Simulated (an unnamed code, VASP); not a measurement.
One calculation of Ga2BAs3, two programs

```
B Ga As
1.0
     3.80894    0.00000    0.00000
    -1.90447    3.29864    0.00000
     0.00000    0.00000    9.41353
B Ga As
1 2 3
Direct
  0.00000 0.00000 0.00612
  0.66667 0.33333 0.67763
  0.33333 0.66667 0.32272
  0.66667 0.33333 0.93744
  0.33333 0.66667 0.58041
  0.00000 0.00000 0.22568
```

Alike in both runs: task single point; functional PBE; k mesh 12 × 12 × 4; occupations fermi-dirac, width 0.02 eV; no spin polarisation.

|  | VASP | unnamed code |
| --- | --- | --- |
| version | VASP 6.6.1 | unnamed code |
| potentials or method | VASP PAW PBE potentials, release 64 (B, Ga_d, As_d) | plane waves, PAW |
| plane-wave cutoff (eV) | 560 | 420 |
| valence electrons in the cell | 74 | 74 |

The unnamed code gave:

```
pressure (GPa)                                                : 2.6
traceless stress, the component that is largest in VASP (GPa) : 0.20
rms of the force components (eV/Å)                            : 0.064
```

What did VASP give for the same quantities?

Pressure (GPa): 2.6; traceless stress, the component that is largest in VASP (GPa): 0.18; rms of the force components (eV/Å): 0.066.

Atom by atom the forces differ by 0.004 eV/Å (rms over components).

Run times:

- unnamed code: 13 s of wall time on 4 threads of an Arm Neoverse V2, started by `dft run input.yaml --threads 4 --pin off --max-ram 6451MiB --backend cpu --events-out ev --progress --plain --runs-dir out`.

Each run was timed once on a host shared with other jobs, which can slow it. A time includes anything else that the run computed. The unnamed code was a development build. These times show the scale of the cost.
